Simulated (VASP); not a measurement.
Runs of VASP 6.6.1 on BN. The structure is that of space group P6_3/mmc (No. 194), or close to it. The cells are those of the table. 

```tsv
task	cell	gap on the mesh (eV)	pressure (GPa)
single point	a = 2.489, b = 2.489, c = 6.493 Å, angles 90.0, 90.0, 120.0°, 4 atoms	(b)	(a)
single point	a = 2.492, b = 2.492, c = 7.062 Å, angles 90.0, 90.0, 120.0°, 4 atoms	4.19	-1.1
single point	a = 2.481, b = 2.481, c = 5.945 Å, angles 90.0, 90.0, 120.0°, 4 atoms	3.92	4.6
relaxation of shape and atoms at fixed volume	relaxed from a = 2.458, b = 2.458, c = 6.059 Å, angles 90.0, 90.0, 120.0°, 4 atoms	3.92	4.1
```

Alike in all rows: level LDA; potentials or basis VASP PAW LDA potentials, release 64 (B, N); no spin polarisation; k mesh 12 × 12 × 4; cutoff (eV) 600; smearing gaussian 0.02 eV.

Q: Fill in the values left out.

A: (a) 0.3; (b) 4.05.

Caveats: the cell stands under pressure (at least some runs).

A k mesh can miss the band edges.

Wall-clock times with 4 atoms in the input: LDA single point (3 runs), 27 to 31 s each; LDA cell relaxation, 47 s. They ran on one MPI rank of Intel Xeon (Emerald Rapids) or Intel Xeon 8481C. Each time covers all that its run computed. The hosts were shared with other jobs.
